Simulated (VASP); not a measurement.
Ba2AlO: single point with PBE

Crystal: Ba2AlO.

```
Ba Al O
1.0
     3.43323    0.00000    0.00000
     0.00000    3.43323    0.00000
     0.00000    0.00000    7.52951
Ba Al O
2 1 1
Direct
  0.00000 0.00000 0.76050
  0.00000 0.00000 0.23950
  0.50000 0.50000 0.00000
  0.50000 0.50000 0.50000
```

The cell was generated, and may not be a known phase.

- Program: VASP 6.6.1
- Task: single point
- Functional: PBE
- Potentials or basis: VASP PAW PBE potentials, release 64 (Ba_sv, Al, O_h)
- Cutoff: 1340 eV
- k mesh: 6 × 6 × 2
- Occupations: gaussian, width 0.1 eV
- Spin: no spin polarisation
- Dipole correction: no
- Further INCAR settings: ALGO = Normal; EDIFF = 1e-06; NBANDS = 22

The pressure is 14.4 GPa. The largest force is 4.394 eV/Å and the band gap on the k mesh is zero (an odd number of electrons rules out a gap without spin polarisation).

Forces on the atoms (eV/Å):
```
Ba   0.000  0.000 -4.394
Ba   0.000  0.000  4.394
Al   0.000  0.000  0.000
O    0.000  0.000  0.000
```

Stress tensor (GPa, compression positive):
```
17.46  0.00  0.00
 0.00 17.46  0.00
 0.00  0.00  8.39
```

Levels at points of the mesh, in eV from the Fermi level:
```tsv
k point	band 10	band 11	band 12	band 13	band 14	band 15	band 16	band 17	band 18	band 19
(0.00, 0.00, 0.00)	-5.04	-2.76	-0.80	-0.80	-0.23	-0.07	0.17	0.87	2.65	2.65
(0.50, 0.00, 0.00)	-4.44	-2.61	-1.64	-0.73	-0.58	0.94	1.26	1.42	2.52	3.75
(0.50, 0.50, 0.00)	-4.37	-3.17	-2.81	-2.81	-0.68	-0.68	0.04	1.87	3.19	3.19
(0.00, 0.00, 0.50)	-5.16	-1.61	-1.43	-0.76	-0.76	-0.14	0.72	1.02	2.57	2.57
(0.50, 0.00, 0.50)	-4.50	-1.94	-1.48	-1.35	-0.72	0.62	1.51	1.94	2.32	4.15
(0.50, 0.50, 0.50)	-4.66	-2.06	-2.06	-2.00	-1.80	-1.80	-1.35	3.10	3.80	3.80
```

Wall time 2.3 min on 1 thread of AMD EPYC 7R13 Processor (Zen 3), with other jobs on the host, peak memory 0.46 GiB.

Caveat: the k points lie up to 0.42 Å⁻¹ apart, too coarse for converged energies and pressures of a metal; spin-orbit coupling is left out, which moves the levels of the heavy elements; forces of over 1 eV/Å act on the atoms, so gaps and moduli don't describe the material at rest.
